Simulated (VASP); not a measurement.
A run of VASP 6.6.1:

File INCAR:

```
SYSTEM = InSb
PREC = Accurate
ENCUT = 500
EDIFF = 1E-6
ISMEAR = 0
SIGMA = 0.15
LREAL = .FALSE.
LASPH = .TRUE.
NELM = 120
ALGO = Normal
ISIF = 2
LWAVE = .FALSE.
LCHARG = .FALSE.
GGA = PE
NBANDS = 26
GGA_COMPAT = .FALSE.
```

KPOINTS

```
regular mesh
0
G
  10 10 8
  0 0 0
```

The input POSCAR:

```
InSb
1.0
    0.0000000000     -3.0751837968     -3.0751837968
    0.0000000000      3.0751837968     -3.0751837968
    6.1503675936      0.0000000000      0.0000000000
In Sb
2 2
Direct
    0.5312664238      0.4687335762      0.5000000000
   -0.0312664238      1.0312664238      0.0000000000
    0.4723136432      0.5276863568      0.0000000000
    0.0276863568     -0.0276863568      0.5000000000
```

Potentials or basis: VASP PAW PBE potentials, release 64 (In_d, Sb).

Launch:

```bash
$ cat potpaw_PBE.64/In_d/POTCAR potpaw_PBE.64/Sb/POTCAR > POTCAR
$ mpirun -np 1 vasp_std > vasp.out
```

Hardware: 1 thread of Oxide Virtual Turin-like Processor (shared host).

**Question.** Estimate the wall time of this run.

**Answer.** It took 3 min on 1 thread of Oxide Virtual Turin-like Processor, on a shared host, peak memory 0.46 GiB. Counts: scf iterations 12, k points 155.
